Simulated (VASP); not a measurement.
# Mn3Si (Fm-3m) in VASP: single point with PBEsol

Aim: the single point of Mn3Si with PBEsol.

All numbers are computed with VASP 6.6.1; they aren't measurements. Logs are shortened: lines on timing, memory, paths and dates and some standing lists are left out, and cuts for length are marked.

**1. The cell of the first run**

It takes space group Fm-3m (No. 225, cubic). Conventional cell: a = 5.722 Å, b = 5.722 Å, c = 5.722 Å, α = 90.00°, β = 90.00°, γ = 90.00°. Mn (site symmetry m-3m) has 8 Mn at 2.48 Å and 6 Si at 2.86 Å within 3.3 Å. Mn (site symmetry -43m) has 10 Mn at 2.48 to 2.86 Å and 4 Si at 2.48 Å within 3.3 Å. Within 3.3 Å of Si (site symmetry m-3m) lie 14 Mn at 2.48 to 2.86 Å.

**2. Single point, PBEsol, collinear spin, ferromagnetic start**

File INCAR:

```
SYSTEM = Mn3Si
PREC = Accurate ; ENCUT = 540
EDIFF = 1E-6 ; ISMEAR = 0
SIGMA = 0.05 ; LREAL = .False.
LASPH = .True. ; NELM = 300
ALGO = All ; ISIF = 2
LWAVE = .False. ; LCHARG = .True.
ISPIN = 2 ; MAGMOM = 3.5 3.5 3.5 0
LORBIT = 11 ; LMAXMIX = 4
GGA = PS ; LVHAR = .True.
NBANDS = 34 ; GGA_COMPAT = .False.
ISEARCH = 1 ; KPAR = 4
```

File KPOINTS:

```
regular mesh
0
Gamma
  10 10 10
  0 0 0
```

File POSCAR:

```
Mn3Si
1.0
    0.0000000000      2.8609998623      2.8609998623
    2.8609998623      0.0000000000      2.8609998623
    2.8609998623      2.8609998623      0.0000000000
Mn Si
3 1
Direct
    0.5000000000      0.5000000000      0.5000000000
    0.2500000000      0.2500000000      0.2500000000
    0.7500000000      0.7500000000      0.7500000000
    0.0000000000      0.0000000000      0.0000000000
```

Potentials or basis: VASP PAW PBE potentials, release 64 (Mn_pv, Si).

Started as:

```sh
$ cat potpaw_PBE.64/Mn_pv/POTCAR potpaw_PBE.64/Si/POTCAR > POTCAR
$ mpirun -np 4 vasp_std > vasp.out
```

OUTCAR:

```text
SYSTEM = Mn3Si
   PREC = Accurate
   ENCUT = 540
   EDIFF = 1E-6
   ISMEAR = 0
   LREAL = .False.
   LASPH = .True.
   NELM = 300
   ISIF = 2
   ISPIN = 2
   LORBIT = 11
   GGA = PS

 ion  position               nearest neighbor table
   1  0.500  0.500  0.500-   2 2.48   2 2.48   2 2.48   2 2.48   3 2.48   3 2.48   3 2.48   3 2.48
                             4 2.86   4 2.86   4 2.86   4 2.86   4 2.86   4 2.86
   2  0.250  0.250  0.250-   4 2.48   4 2.48   4 2.48   1 2.48   4 2.48   1 2.48   1 2.48   1 2.48
                             3 2.86   3 2.86   3 2.86   3 2.86   3 2.86   3 2.86
   3  0.750  0.750  0.750-   1 2.48   1 2.48   1 2.48   1 2.48   4 2.48   4 2.48   4 2.48   4 2.48
                             2 2.86   2 2.86   2 2.86   2 2.86   2 2.86   2 2.86
   4  0.000  0.000  0.000-   3 2.48   3 2.48   3 2.48   2 2.48   3 2.48   2 2.48   2 2.48   2 2.48
                             1 2.86   1 2.86   1 2.86   1 2.86   1 2.86   1 2.86

  LATTYP: Found a face centered cubic cell.
 ALAT       =     5.7219997246

  Lattice vectors:

 A1 = (   0.0000000000,   2.8609998623,   2.8609998623)
 A2 = (   2.8609998623,   0.0000000000,   2.8609998623)
 A3 = (   2.8609998623,   2.8609998623,   0.0000000000)

Analysis of symmetry for initial positions (statically):
=====================================================================
 Subroutine PRICEL returns:
 Original cell was already a primitive cell.

 Routine SETGRP: Setting up the symmetry group for a
 face centered cubic supercell.

 Subroutine GETGRP returns: Found 48 space group operations
 (whereof 48 operations were pure point group operations)
 out of a pool of 48 trial point group operations.

The static configuration has the point symmetry O_h .

Analysis of symmetry for dynamics (positions and initial velocities):
=====================================================================
 Subroutine PRICEL returns:
 Original cell was already a primitive cell.

 Routine SETGRP: Setting up the symmetry group for a
 face centered cubic supercell.

 Subroutine GETGRP returns: Found 48 space group operations
 (whereof 48 operations were pure point group operations)
 out of a pool of 48 trial point group operations.

The dynamic configuration has the point symmetry O_h .

Analysis of structural, dynamic, and magnetic symmetry:
=====================================================================
 Subroutine PRICEL returns:
 Original cell was already a primitive cell.

 Routine SETGRP: Setting up the symmetry group for a
 face centered cubic supercell.

 Subroutine GETGRP returns: Found 48 space group operations
 (whereof 48 operations were pure point group operations)
 out of a pool of 48 trial point group operations.

The overall configuration has the point symmetry O_h .

 Subroutine INISYM returns: Found 48 space group operations
 (whereof 48 operations are pure point group operations),
 and found     1 'primitive' translations

----------------------------------------------------------------------------------------

                                     Primitive cell

  volume of cell :      46.8364

  direct lattice vectors                    reciprocal lattice vectors
     0.000000000  2.860999862  2.860999862    -0.174764077  0.174764077  0.174764077
     2.860999862  0.000000000  2.860999862     0.174764077 -0.174764077  0.174764077
     2.860999862  2.860999862  0.000000000     0.174764077  0.174764077 -0.174764077

  length of vectors
     4.046064807  4.046064807  4.046064807     0.302700261  0.302700261  0.302700261

  position of ions in fractional coordinates (direct lattice)
     0.500000000  0.500000000  0.500000000
     0.250000000  0.250000000  0.250000000
     0.750000000  0.750000000  0.750000000
     0.000000000  0.000000000  0.000000000

  ion indices of the primitive-cell ions
   primitive index   ion index
                 1           1
                 2           2
                 3           3
                 4           4

----------------------------------------------------------------------------------------

 KPOINTS: regular mesh

Automatic generation of k-mesh.
 Grid dimensions read from file:
 generate k-points for:   10   10   10

 Generating k-lattice:

[... 22 lines left out ...]
  0.400000  0.000000  0.000000      8.000000
  0.500000  0.000000  0.000000      4.000000
[... 16 lines left out ...]
  0.300000  0.300000  0.000000      6.000000
  0.400000  0.300000  0.000000     24.000000
 [... further k-points ...]
   k-points           NKPTS =     47   k-points in BZ     NKDIM =     47   number of bands    NBANDS=     34
   number of dos      NEDOS =    301   number of ions     NIONS =      4
   total plane-waves  NPLWV =  32768
   dimension x,y,z NGX =    32 NGY =   32 NGZ =   32
   dimension x,y,z NGXF=    64 NGYF=   64 NGZF=   64
   ions per type =               3   1
   NGX,Y,Z   is equivalent  to a cutoff of  13.15, 13.15, 13.15 a.u.
   NGXF,Y,Z  is equivalent  to a cutoff of  26.30, 26.30, 26.30 a.u.
 SYSTEM =  Mn3Si
   PREC   = accura    normal or accurate (medium, high low for compatibility)
   ISTART =      0    job   : 0-new  1-cont  2-samecut
   ICHARG =      2    charge: 1-file 2-atom 10-const
   ISPIN  =      2    spin polarized calculation?
   LNONCOLLINEAR =      F non collinear calculations
   LSORBIT =      F    spin-orbit coupling
   LASPH  =      T    aspherical Exc in radial PAW
   ENCUT  =  540.0 eV  39.69 Ry    6.30 a.u.   7.67  7.67  7.67*2*pi/ulx,y,z
   NELM   =    300;   NELMIN=  2; NELMDL= -5     # of ELM steps
   EDIFF  = 0.1E-05   stopping-criterion for ELM
   LREAL  =      F    real-space projection
   EDIFFG = 0.1E-04   stopping-criterion for IOM
   NSW    =      0    number of steps for IOM
   IBRION =     -1    ionic relax: 0-MD 1-quasi-New 2-CG
   NFREE  =      0    steps in history (QN), initial steepest desc. (CG)
   ISIF   =      2    stress and relaxation
   ISYM   =      2    0-nonsym 1-usesym 2-fastsym
   POTIM  = 0.5000    time-step for ionic-motion
   TEBEG  =    0.0;   TEEND  =   0.0 temperature during run
   PSTRESS=    0.0 pullay stress
   NELECT =      43.0000    total number of electrons
   NUPDOWN=      -1.0000    fix difference up-down
   EMIN   =  10.00;   EMAX   =-10.00  energy-range for DOS
   EFERMI =   0.00;   METHOD = LEGACY
   ISMEAR =     0;   SIGMA  =   0.05  broadening in eV -4-tet -1-fermi 0-gaus
   EFERMI_NEDOS =   21; number of points for ismear=-14 and -15
   IALGO  =     58    algorithm
   IMIX   =      4    mixing-type and parameters
     AMIX     =   0.40;   BMIX     =  1.00
     AMIX_MAG =   1.60;   BMIX_MAG =  1.00
  volume/ion in A,a.u.               =      11.71        79.02
  Fermi-wavevector in a.u.,A,eV,Ry     =   1.591121  3.006782 34.445398  2.531665
  Thomas-Fermi vector in A             =   2.689710
   LORBIT       =     11    0 simple, 1 ext, 2 COOP (PROOUT), +10 PAW based schemes
   GGA     = PS    functional components
   LHFCALC =     F    Hartree Fock is set to
   AEXX    =    0.0000 exact exchange contribution
   IVDW    =     0    specifies the selected vdW correction
   LEPSILON=     F    determine dielectric tensor
   LRPA    =     F    only Hartree local field effects (RPA)
 spin polarized calculation
 Gauss-broadening in eV      SIGMA  =   0.05
  energy-cutoff  :      540.00
  volume of cell :       46.84
 maximum number of plane-waves:      1363
   NGX = 15   NGY = 15   NGZ = 15

 number of electron      43.0000000 magnetization      10.5000000

 number of electron      42.9999997 magnetization       1.0054868

 Free energy of the ion-electron system (eV)
  ---------------------------------------------------
  ext. energy  EPLUGINS =         0.00000000
  ---------------------------------------------------
  free energy    TOTEN  =       -36.17190020 eV

  energy without entropy =      -36.16916788  energy(sigma->0) =      -36.17053404

 E-fermi :  10.1706     XC(G=0): -13.2432

 val. band max:       10.1645120825   @ k =  -0.3000   0.2000   0.0000
 cond. band min:      10.1770148109   @ k =   0.3000   0.2000   0.1000
 fundamental gap:      0.0125027283
 Fermi energy:        10.1706177783

 spin component 1

 k-point     1 :       0.0000    0.0000    0.0000
  band No.  band energies     occupation
      1     -38.9795      1.00000
      2     -38.9795      1.00000
      3     -38.9795      1.00000
      4     -37.0632      1.00000
      5     -37.0632      1.00000
      6     -37.0632      1.00000
[... 853 lines left out ...]
     32      19.0255      0.00000
     33      20.6918      0.00000

 [... further k-points ...]

 spin component 2

 k-point     1 :       0.0000    0.0000    0.0000
  band No.  band energies     occupation
      1     -37.9305      1.00000
      2     -37.9305      1.00000
      3     -37.9305      1.00000
      4     -37.8632      1.00000
      5     -37.8632      1.00000
      6     -37.8632      1.00000
[... 853 lines left out ...]
     32      18.9939      0.00000
     33      20.8821      0.00000

 [... further k-points ...]

 [bands above 33 left out]

------------------------ aborting loop because EDIFF is reached ----------------------------------------

  FORCE on cell =-STRESS in cart. coord.  units (eV):
  Direction    XX          YY          ZZ          XY          YZ          ZX
  --------------------------------------------------------------------------------------
  -------------------------------------------------------------------------------------
  Total       -4.5427872     -4.5427872     -4.5427872     -0.0000000     -0.0000000      0.0000000
  in kB     -155.3994479   -155.3994479   -155.3994479     -0.0000000     -0.0000000      0.0000000
  external PRESSURE =    -155.3994479 kB  Pullay stress =       0.0000000 kB

 VOLUME and BASIS-vectors are now :
 -----------------------------------------------------------------------------
  energy-cutoff  :      540.00
  volume of cell :       46.84
      direct lattice vectors                 reciprocal lattice vectors
     0.000000000  2.860999862  2.860999862    -0.174764077  0.174764077  0.174764077
     2.860999862  0.000000000  2.860999862     0.174764077 -0.174764077  0.174764077
     2.860999862  2.860999862  0.000000000     0.174764077  0.174764077 -0.174764077

 POSITION                                       TOTAL-FORCE (eV/Angst)
 -----------------------------------------------------------------------------------
      2.86100      2.86100      2.86100         0.000000      0.000000     -0.000000
      1.43050      1.43050      1.43050        -0.000000     -0.000000     -0.000000
      4.29150      4.29150      4.29150         0.000000      0.000000      0.000000
      0.00000      0.00000      0.00000         0.000000      0.000000     -0.000000
 -----------------------------------------------------------------------------------
    total drift:                               -0.000000     -0.000000      0.000000

  FREE ENERGIE OF THE ION-ELECTRON SYSTEM (eV)
  ---------------------------------------------------
  free  energy   TOTEN  =       -36.1719002043 eV

  energy  without entropy=      -36.1691679395  energy(sigma->0) =      -36.17053407

 total charge

# of ion       s       p       d       tot
------------------------------------------
    1        0.375   6.350   5.081  11.807
    2        0.336   6.352   5.223  11.911
    3        0.336   6.352   5.223  11.911
    4        0.720   0.888   0.000   1.608
--------------------------------------------------
tot          1.767  19.943  15.527  37.238

 magnetization (x)

# of ion       s       p       d       tot
------------------------------------------
    1        0.026   0.028   2.598   2.652
    2       -0.008  -0.016  -0.841  -0.864
    3       -0.008  -0.016  -0.841  -0.864
    4        0.022   0.024   0.000   0.047
--------------------------------------------------
tot          0.033   0.021   0.916   0.970
```

Wall time 3.1 min (4 MPI ranks of Intel Xeon Platinum 8259CL at 2.50GHz (Skylake/Cascade Lake), shared host); peak memory 0.41 GiB.

Results:

| Item | Value |
| --- | --- |
| Free energy | -36.1719 eV |
| Pressure | -15.5 GPa |
| Band gap on the k mesh | zero (filled and empty bands overlap) |
| Net moment | 1.01 μB per cell |
| Site moments | Mn +2.65, -0.86 (each value once); Si +0.05 μB |
| Valence electrons inside the program's atomic spheres | Mn 11.81, 11.91 (each value once); Si 1.61 |

Caveat: the cell stands under tension; the PAW data sets were made with another functional, which shifts forces and pressure a little.
